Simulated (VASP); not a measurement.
# Bi (Fm-3m) in VASP: single point with PBE

Aim: the single point of Bi with PBE.

All numbers are computed with VASP 6.6.1; they aren't measurements. Logs are shortened: lines on timing, memory, paths and dates and some standing lists are left out, and cuts for length are marked.

## 1. The cell of the first run

Symmetry: Fm-3m, No. 225, cubic system. Conventional cell: a = 5.027 Å, b = 5.027 Å, c = 5.027 Å, α = 90.00°, β = 90.00°, γ = 90.00°. Within 4.7 Å of Bi (site symmetry m-3m) lie 12 Bi at 3.55 Å.

This isn't the form of Bi at room conditions, which is rhombohedral.

## 2. Single point, PBE

File INCAR:

```
SYSTEM = Bi
PREC = Accurate
ENCUT = 500
EDIFF = 1E-6
ISMEAR = 0
SIGMA = 0.1
LREAL = .False.
LASPH = .True.
NELM = 120
ALGO = Normal
ISIF = 2
LWAVE = .False.
LCHARG = .False.
GGA = PE
NBANDS = 14
GGA_COMPAT = .False.
```

File KPOINTS:

```
Automatic mesh
0
Gamma
  20 20 20
  0 0 0
```

File POSCAR:

```
Bi
1.0
    0.0000000000      2.5135191988      2.5135191988
    2.5135191988      0.0000000000      2.5135191988
    2.5135191988      2.5135191988      0.0000000000
Bi
1
Direct
    0.0000000000      0.0000000000      0.0000000000
```

Potentials or basis: VASP PAW PBE potentials, release 64 (Bi_d).

Launch:

```
$ cat potpaw_PBE.64/Bi_d/POTCAR > POTCAR
$ mpirun -np 1 vasp_std > vasp.out
```

OUTCAR:

```text
SYSTEM = Bi
   PREC = Accurate
   ENCUT = 500
   EDIFF = 1E-6
   ISMEAR = 0
   LREAL = .False.
   LASPH = .True.
   NELM = 120
   ISIF = 2
   GGA = PE

 ion  position               nearest neighbor table
   1  0.000  0.000  0.000-

  LATTYP: Found a face centered cubic cell.
 ALAT       =     5.0270383976

  Lattice vectors:

 A1 = (   0.0000000000,   2.5135191988,   2.5135191988)
 A2 = (   2.5135191988,   0.0000000000,   2.5135191988)
 A3 = (   2.5135191988,   2.5135191988,   0.0000000000)

Analysis of symmetry for initial positions (statically):
=====================================================================
 Subroutine PRICEL returns:
 Original cell was already a primitive cell.

 Routine SETGRP: Setting up the symmetry group for a
 face centered cubic supercell.

 Subroutine GETGRP returns: Found 48 space group operations
 (whereof 48 operations were pure point group operations)
 out of a pool of 48 trial point group operations.

The static configuration has the point symmetry O_h .

Analysis of symmetry for dynamics (positions and initial velocities):
=====================================================================
 Subroutine PRICEL returns:
 Original cell was already a primitive cell.

 Routine SETGRP: Setting up the symmetry group for a
 face centered cubic supercell.

 Subroutine GETGRP returns: Found 48 space group operations
 (whereof 48 operations were pure point group operations)
 out of a pool of 48 trial point group operations.

The dynamic configuration has the point symmetry O_h .

 Subroutine INISYM returns: Found 48 space group operations
 (whereof 48 operations are pure point group operations),
 and found     1 'primitive' translations

----------------------------------------------------------------------------------------

                                     Primitive cell

  volume of cell :      31.7597

  direct lattice vectors                    reciprocal lattice vectors
     0.000000000  2.513519199  2.513519199    -0.198924281  0.198924281  0.198924281
     2.513519199  0.000000000  2.513519199     0.198924281 -0.198924281  0.198924281
     2.513519199  2.513519199  0.000000000     0.198924281  0.198924281 -0.198924281

  length of vectors
     3.554652940  3.554652940  3.554652940     0.344546962  0.344546962  0.344546962

  position of ions in fractional coordinates (direct lattice)
     0.000000000  0.000000000  0.000000000

  ion indices of the primitive-cell ions
   primitive index   ion index
                 1           1

----------------------------------------------------------------------------------------

 KPOINTS: Automatic mesh

Automatic generation of k-mesh.
 Grid dimensions read from file:
 generate k-points for:   20   20   20

 Generating k-lattice:

  Cartesian coordinates                     Fractional coordinates (reciprocal lattice)
    -0.009946214  0.009946214  0.009946214     0.050000000  0.000000000  0.000000000
     0.009946214 -0.009946214  0.009946214     0.000000000  0.050000000  0.000000000
     0.009946214  0.009946214 -0.009946214     0.000000000  0.000000000  0.050000000

  Length of vectors
     0.017227348  0.017227348  0.017227348

  Shift w.r.t. Gamma in fractional coordinates (k-lattice)
     0.000000000  0.000000000  0.000000000

 Subroutine IBZKPT returns following result:
 ===========================================

 Found    256 irreducible k-points:

 Following reciprocal coordinates:
            Coordinates               Weight
  0.000000  0.000000  0.000000      1.000000
  0.050000  0.000000  0.000000      8.000000
  0.100000  0.000000  0.000000      8.000000
  0.150000  0.000000  0.000000      8.000000
  0.200000  0.000000  0.000000      8.000000
  0.250000  0.000000  0.000000      8.000000
[... 16 lines left out ...]
 -0.400000  0.050000  0.000000     24.000000
 -0.350000  0.050000  0.000000     24.000000
 [... further k-points ...]
   k-points           NKPTS =    256   k-points in BZ     NKDIM =    256   number of bands    NBANDS=     14
   number of dos      NEDOS =    301   number of ions     NIONS =      1
   total plane-waves  NPLWV =  21952
   dimension x,y,z NGX =    28 NGY =   28 NGZ =   28
   dimension x,y,z NGXF=    56 NGYF=   56 NGZF=   56
   ions per type =               1
   NGX,Y,Z   is equivalent  to a cutoff of  13.10, 13.10, 13.10 a.u.
   NGXF,Y,Z  is equivalent  to a cutoff of  26.19, 26.19, 26.19 a.u.
 SYSTEM =  Bi
   PREC   = accura    normal or accurate (medium, high low for compatibility)
   ISTART =      0    job   : 0-new  1-cont  2-samecut
   ICHARG =      2    charge: 1-file 2-atom 10-const
   ISPIN  =      1    spin polarized calculation?
   LNONCOLLINEAR =      F non collinear calculations
   LSORBIT =      F    spin-orbit coupling
   LASPH  =      T    aspherical Exc in radial PAW
   ENCUT  =  500.0 eV  36.75 Ry    6.06 a.u.   6.48  6.48  6.48*2*pi/ulx,y,z
   NELM   =    120;   NELMIN=  2; NELMDL= -5     # of ELM steps
   EDIFF  = 0.1E-05   stopping-criterion for ELM
   LREAL  =      F    real-space projection
   EDIFFG = 0.1E-04   stopping-criterion for IOM
   NSW    =      0    number of steps for IOM
   IBRION =     -1    ionic relax: 0-MD 1-quasi-New 2-CG
   NFREE  =      0    steps in history (QN), initial steepest desc. (CG)
   ISIF   =      2    stress and relaxation
   ISYM   =      2    0-nonsym 1-usesym 2-fastsym
   POTIM  = 0.5000    time-step for ionic-motion
   TEBEG  =    0.0;   TEEND  =   0.0 temperature during run
   PSTRESS=    0.0 pullay stress
   NELECT =      15.0000    total number of electrons
   NUPDOWN=      -1.0000    fix difference up-down
   EMIN   =  10.00;   EMAX   =-10.00  energy-range for DOS
   EFERMI =   0.00;   METHOD = LEGACY
   ISMEAR =     0;   SIGMA  =   0.10  broadening in eV -4-tet -1-fermi 0-gaus
   EFERMI_NEDOS =   21; number of points for ismear=-14 and -15
   IALGO  =     38    algorithm
   IMIX   =      4    mixing-type and parameters
     AMIX     =   0.40;   BMIX     =  1.00
     AMIX_MAG =   1.60;   BMIX_MAG =  1.00
  volume/ion in A,a.u.               =      31.76       214.33
  Fermi-wavevector in a.u.,A,eV,Ry     =   1.274911  2.409232 22.114867  1.625397
  Thomas-Fermi vector in A             =   2.407652
   LORBIT       =      0    0 simple, 1 ext, 2 COOP (PROOUT), +10 PAW based schemes
   GGA     = PE    functional components
   LHFCALC =     F    Hartree Fock is set to
   AEXX    =    0.0000 exact exchange contribution
   IVDW    =     0    specifies the selected vdW correction
   LEPSILON=     F    determine dielectric tensor
   LRPA    =     F    only Hartree local field effects (RPA)
 non-spin polarized calculation
 Gauss-broadening in eV      SIGMA  =   0.10
  energy-cutoff  :      500.00
  volume of cell :       31.76
 maximum number of plane-waves:       869
 NGX is ok and might be reduce to    28

 number of electron      15.0000001 magnetization

 Free energy of the ion-electron system (eV)
  ---------------------------------------------------
  ext. energy  EPLUGINS =         0.00000000
  ---------------------------------------------------
  free energy    TOTEN  =        -3.70671491 eV

  energy without entropy =       -3.70336462  energy(sigma->0) =       -3.70503977

 E-fermi :   7.7841     XC(G=0): -10.1999

 val. band max:        7.7812125300   @ k =  -0.4500   0.4000   0.1000
 cond. band min:       7.7873647354   @ k =  -0.3000   0.2000   0.0500
 fundamental gap:      0.0061522055
 Fermi energy:         7.7841117077

 k-point     1 :       0.0000    0.0000    0.0000
  band No.  band energies     occupation
      1     -15.3402      2.00000
      2     -15.3402      2.00000
      3     -15.3402      2.00000
      4     -15.2751      2.00000
      5     -15.2751      2.00000
      6      -5.7182      2.00000
      7      12.5590      0.00000
      8      12.5590      0.00000
      9      12.5590      0.00000
     10      16.3598      0.00000
     11      16.8258      0.00000
     12      18.4487      0.00000
     13      18.4487      0.00000
     14      18.4487      0.00000

 k-point     2 :       0.0500    0.0000    0.0000
  band No.  band energies     occupation
      1     -15.3398      2.00000
      2     -15.3383      2.00000
      3     -15.3383      2.00000
      4     -15.2751      2.00000
      5     -15.2751      2.00000
      6      -5.6761      2.00000
      7      12.0014      0.00000
      8      12.5080      0.00000
      9      12.5080      0.00000
     10      16.4913      0.00000
     11      16.7891      0.00000
     12      18.5408      0.00000
     13      18.5408      0.00000
     14      19.0655      0.00000

 k-point     3 :       0.1000    0.0000    0.0000
  band No.  band energies     occupation
      1     -15.3389      2.00000
      2     -15.3333      2.00000
      3     -15.3333      2.00000
      4     -15.2747      2.00000
      5     -15.2747      2.00000
      6      -5.5504      2.00000
      7      10.7924      0.00000
      8      12.3664      0.00000
      9      12.3664      0.00000
     10      16.0554      0.00000
     11      17.5627      0.00000
     12      18.7873      0.00000
     13      18.7873      0.00000
     14      20.0646      0.00000
[... 324 lines left out ...]
 k-point    23 :      -0.4000    0.0500    0.0000
  band No.  band energies     occupation
      1     -15.3311      2.00000
      2     -15.3304      2.00000
      3     -15.3290      2.00000
      4     -15.2171      2.00000
      5     -15.2113      2.00000
      6      -3.2669      2.00000
      7       3.2130      2.00000
      8      10.5517      0.00000
      9      11.1729      0.00000
     10      15.3231      0.00000
     11      16.1010      0.00000
     12      17.5125      0.00000
     13      18.3471      0.00000
     14      22.9865      0.00000

 k-point    24 :      -0.3500    0.0500    0.0000
  band No.  band energies     occupation
      1     -15.3316      2.00000
      2     -15.3278      2.00000
      3     -15.3265      2.00000
      4     -15.2293      2.00000
      5     -15.2192      2.00000
      6      -3.6688      2.00000
      7       4.0235      2.00000
      8      10.6038      0.00000
      9      11.3852      0.00000
     10      15.3198      0.00000
     11      16.4231      0.00000
     12      17.6214      0.00000
     13      18.6402      0.00000
     14      22.2198      0.00000

 [... further k-points ...]
[... 5 lines left out ...]
  --------------------------------------------------------------------------------------
  -------------------------------------------------------------------------------------
  Total       -0.0109018     -0.0109018     -0.0109018     -0.0000000     -0.0000000     -0.0000000
  in kB       -0.5499594     -0.5499594     -0.5499594     -0.0000000     -0.0000000     -0.0000000
  external PRESSURE =      -0.5499594 kB  Pullay stress =       0.0000000 kB

 VOLUME and BASIS-vectors are now :
 -----------------------------------------------------------------------------
  energy-cutoff  :      500.00
  volume of cell :       31.76
      direct lattice vectors                 reciprocal lattice vectors
     0.000000000  2.513519199  2.513519199    -0.198924281  0.198924281  0.198924281
     2.513519199  0.000000000  2.513519199     0.198924281 -0.198924281  0.198924281
     2.513519199  2.513519199  0.000000000     0.198924281  0.198924281 -0.198924281

 POSITION                                       TOTAL-FORCE (eV/Angst)
 -----------------------------------------------------------------------------------
      0.00000      0.00000      0.00000         0.000000     -0.000000      0.000000
 -----------------------------------------------------------------------------------
    total drift:                               -0.000000     -0.000000     -0.000000

  FREE ENERGIE OF THE ION-ELECTRON SYSTEM (eV)
  ---------------------------------------------------
  free  energy   TOTEN  =        -3.7067149070 eV

  energy  without entropy=       -3.7033646248  energy(sigma->0) =       -3.70503977
```

It took 89 s on 1 thread of Intel Xeon (Emerald Rapids), shared host; peak memory 0.23 GiB.

What came out:

```yaml
Free_energy: -3.7067 eV
Pressure: -0.1 GPa
Band_gap_on_the_k_mesh: zero (an odd number of electrons rules out a gap without spin polarisation)
```

Caveat: spin-orbit coupling is left out, which moves the levels of the heavy elements.
